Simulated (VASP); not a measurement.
Bi, 2 atoms in the cell. It takes space group P6_3/mmc (No. 194, hexagonal). Conventional cell: a = 3.528 Å, b = 3.528 Å, c = 5.855 Å, α = 90.00°, β = 90.00°, γ = 120.00°. Bi (site symmetry -6m2) has 12 Bi at 3.53 to 3.57 Å within 4.6 Å. This isn't the form of Bi at room conditions, which is rhombohedral.

```yaml
Program: VASP 6.6.1
Task: single point
Functional: BLYP
Potentials_or_basis: VASP PAW PBE potentials, release 64 (Bi_d)
Cutoff: 520 eV
k_mesh: 11 × 11 × 6
Occupations: fermi-dirac, width 0.1 eV
Spin: no spin polarisation
Dipole_correction: no
Further_INCAR_settings: ALGO = Normal; EDIFF = 1e-06; NBANDS = 22
```

Potentials or basis: VASP PAW PBE potentials, release 64 (Bi_d).

The run is started by

```console
$ cat potpaw_PBE.64/Bi_d/POTCAR > POTCAR
$ mpirun -np 1 vasp_std > vasp.out
```

Hardware: 1 thread of Intel(R) Xeon(R) 6975P-C (Granite Rapids) (shared host).

Problem. Estimate the wall time of this run.

Solution. Wall time 32 s on 1 thread of Intel(R) Xeon(R) 6975P-C (Granite Rapids) (shared host), peak memory 0.22 GiB. Counts: scf iterations 10, k points 64.
